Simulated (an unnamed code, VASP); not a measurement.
This is a calculation of YSb2 for the unnamed code.

Contents of input.yaml:

```yaml
crystal:
  lattice:
    - [1.801254, -3.185015, 0.0]
    - [1.801254, 3.185015, 0.0]
    - [0.0, 0.0, 7.516455]
  atoms:
    - { symbol: Sb, position: [0.0, 0.5, 0.326235] }
    - { symbol: Sb, position: [0.5, 0.0, 0.673765] }
    - { symbol: "Y", position: [0.0, 0.0, 0.0] }
hamiltonian:
  xc:
    exchange: pbe
    correlation: pbe
    exx: { coeff: 0.15, omega: 0.2078699 }
  pseudopotentials: { kind: paw }
kpoints:
  mp_grid: { grid: [5, 5, 2] }
scf:
  occupations: { method: fermi_dirac, width: 0.05 }
output:
  forces: true
  stress: true
  eigenvalues: true
```

Potentials or basis: unnamed-code PAW.

The run is started by

```console
$ dft run input.yaml --threads 2 --pin off --max-ram 5632MiB --backend cpu --events-out ev --progress --plain --runs-dir out
```

Translate it to VASP 6.6.1. Potentials there: VASP PAW PBE potentials, release 64 (Sb, Y_sv).

As run (the cutoff follows the program's own potentials):

Contents of POSCAR:

```
YSb2
1.0
    1.8012540000     -3.1850150000      0.0000000000
    1.8012540000      3.1850150000      0.0000000000
    0.0000000000      0.0000000000      7.5164550000
Sb Y
2 1
Direct
    0.0000000000      0.5000000000      0.3262350000
    0.5000000000      0.0000000000      0.6737650000
    0.0000000000      0.0000000000      0.0000000000
```

The input INCAR.step1:

```
  PREC = Accurate
  ENCUT = 400
  EDIFF = 1E-5
  ISMEAR = -1
  SIGMA = 0.05
  LREAL = F
  LASPH = T
  NELM = 120
  ALGO = Normal
  ISIF = 2
  LWAVE = T
  LCHARG = F
  NBANDS = 18
  GGA = PE
  GGA_COMPAT = F
```

The input INCAR.step2:

```
  PREC = Accurate
  ENCUT = 400
  EDIFF = 1E-6
  ISMEAR = -1
  SIGMA = 0.05
  LREAL = F
  LASPH = T
  NELM = 120
  ALGO = Normal
  ISIF = 2
  LWAVE = F
  LCHARG = F
  GGA = PE
  LHFCALC = T
  AEXX = 0.15
  HFSCREEN = 0.2078699
  PRECFOCK = Normal
  NBANDS = 18
  ISTART = 1
  GGA_COMPAT = F
```

Contents of KPOINTS:

```
Automatic mesh
0
Gamma
  5 5 2
```

Potentials or basis: VASP PAW PBE potentials, release 64 (Sb, Y_sv).

Command:

```bash
$ cat potpaw_PBE.64/Sb/POTCAR potpaw_PBE.64/Y_sv/POTCAR > POTCAR
$ cp INCAR.step1 INCAR
$ mpirun -np 1 vasp_std > vasp.out
$ cp INCAR.step2 INCAR
$ mpirun -np 1 vasp_std > vasp.out
```

Both were run:

|  | VASP | unnamed code | unnamed code less VASP |
| --- | --- | --- | --- |
| gap on the k mesh at the Fermi level (eV) | none | none | - |
| pressure (GPa) | -1.4 | -1.1 | +0.33 |
| traceless stress, the component that is largest in VASP (GPa) | -1.39 | -1.26 | +0.123 |
| rms of the force components (eV/Å) | 0.101 | 0.098 | -0.0029 |

VASP's potentials were made for PBE, not for PBE-based screened hybrid. Atom by atom the forces differ by 0.003 eV/Å (rms over components). A gap of «none» marks a metal or a gap that the smearing closes. The functional is the same, so the differences come from potentials, cutoffs and numerics. VASP's potentials hold 21 valence electrons a cell and the unnamed code's 41, so a difference there can come from the potentials and not from the codes.

The k mesh is coarse, so the values compare programs but aren't converged. Spin-orbit coupling is off throughout.

Run times:

- unnamed code: 21 s of wall time on 2 threads of an Intel Xeon 6975P-C (Granite Rapids), started by `dft run input.yaml --threads 2 --pin off --max-ram 5632MiB --backend cpu --events-out ev --progress --plain --runs-dir out`.

Each time is that of a single run on a host shared with other jobs, which can slow it. A time includes anything else that the run computed. The unnamed code was a development build. These times show the scale of the cost.
